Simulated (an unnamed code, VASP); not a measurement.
Two plane-wave programs on OsSe

```
CELL_PARAMETERS angstrom
0.00000 2.68467 2.68467
2.68467 0.00000 2.68467
2.68467 2.68467 0.00000
ATOMIC_POSITIONS crystal
Os 0.00000 0.00000 0.00000
Se 0.25000 0.25000 0.25000
```

Alike in both runs: task single point; functional r2SCAN; k mesh 9 × 9 × 9; no spin polarisation.

```csv
,VASP,unnamed code
version,VASP 6.6.1,unnamed code
potentials or method,"VASP PAW PBE potentials, release 64 (Os, Se)",PAW plane waves
plane-wave cutoff (eV),660,500
occupations,"methfessel-paxton of order 1, width 0.2221 eV","cold, width 0.2221 eV"
valence electrons in the cell,14,32
```

The unnamed code gave:

| Property | Result |
| --- | --- |
| gap on the k mesh at the Fermi level (eV) | none |
| pressure (GPa) | 9.8 |

Which values does VASP return?

gap on the k mesh at the Fermi level (eV): none; pressure (GPa): 10.9.

VASP's potentials were made for PBE, not for r2SCAN. A gap of «none» marks a metal or a gap that the smearing closes. VASP's potentials hold 14 valence electrons a cell and the unnamed code's 32, so a difference there can come from the potentials and not from the codes.

Neither program's run includes spin-orbit coupling.

How long it took:

- unnamed code: 5 s of wall time on 1 thread of an Arm Neoverse V2, started by `dft run input.yaml --threads 1 --pin off --max-ram 2560MiB --backend cpu --events-out ev --progress --plain --runs-dir out`.

Each run was timed once on a shared host, so it is rough. A run may also have computed things that aren't shown. The unnamed code was a development build. These times show the scale of the cost.
